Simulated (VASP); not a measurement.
A run of VASP 6.6.1 is set up as follows.

The input INCAR:

```
SYSTEM = BAs
PREC     = Accurate       ! precision mode
ENCUT    = 500            ! plane-wave cutoff, eV
EDIFF    = 1E-7           ! SCF threshold, eV
ISMEAR   = 0              ! smearing method
SIGMA    = 0.01           ! smearing width, eV
LREAL    = .FALSE.        ! projectors in reciprocal space
LASPH    = .TRUE.         ! aspherical terms in the spheres
NELM     = 120            ! most SCF steps
ALGO     = Normal         ! electronic algorithm
ISIF     = 3              ! what is computed and relaxed
LWAVE    = .FALSE.        ! write WAVECAR
LCHARG   = .FALSE.        ! write CHGCAR
GGA      = PE             ! functional
IBRION   = 2              ! ionic algorithm
NSW      = 80             ! ionic steps
EDIFFG   = -0.001         ! ionic threshold
PSTRESS  = -10.0        
GGA_COMPAT= .FALSE.      
NELMIN   = 4
```

KPOINTS

```
Automatic mesh
0
G
  10 10 10
  0 0 0
```

Contents of POSCAR:

```
BAs
1.0
    0.0000000000      2.4046443039      2.4046443039
    2.4046443039      0.0000000000      2.4046443039
    2.4046443039      2.4046443039      0.0000000000
B As
1 1
Direct
    0.0000000000      0.0000000000      0.0000000000
    0.7500000000      0.7500000000      0.7500000000
```

Potentials or basis: VASP PAW PBE potentials, release 64 (B, As).

The run is started by

```sh
$ cat potpaw_PBE.64/B/POTCAR potpaw_PBE.64/As/POTCAR > POTCAR
$ mpirun -np 1 vasp_std > vasp.out
```

Question: What does it give for the space group after relaxing (to 0.1 Å)?

Answer: F-43m (No. 216).

Question: Estimate the relaxed volume.

Answer: 14.07 Å³/atom.

Final structure:
```yaml
crystal:
  lattice:
    - [0.00000, 2.41441, 2.41441]
    - [2.41441, 0.00000, 2.41441]
    - [2.41441, 2.41441, 0.00000]
  atoms:
    - { symbol: B, position: [0.00000, 0.00000, 0.00000] }
    - { symbol: As, position: [0.75000, 0.75000, 0.75000] }
```

Caveat: the cell is relaxed towards a set pressure, so the run minimises the enthalpy, not the energy. PBE usually gives volumes a little too large and moduli too small.

The PBE cell relaxation behind this (2 atoms in its input) took 21 s on one MPI rank of AMD EPYC 7R13 (Zen 3). The host was shared, so the time is rough.
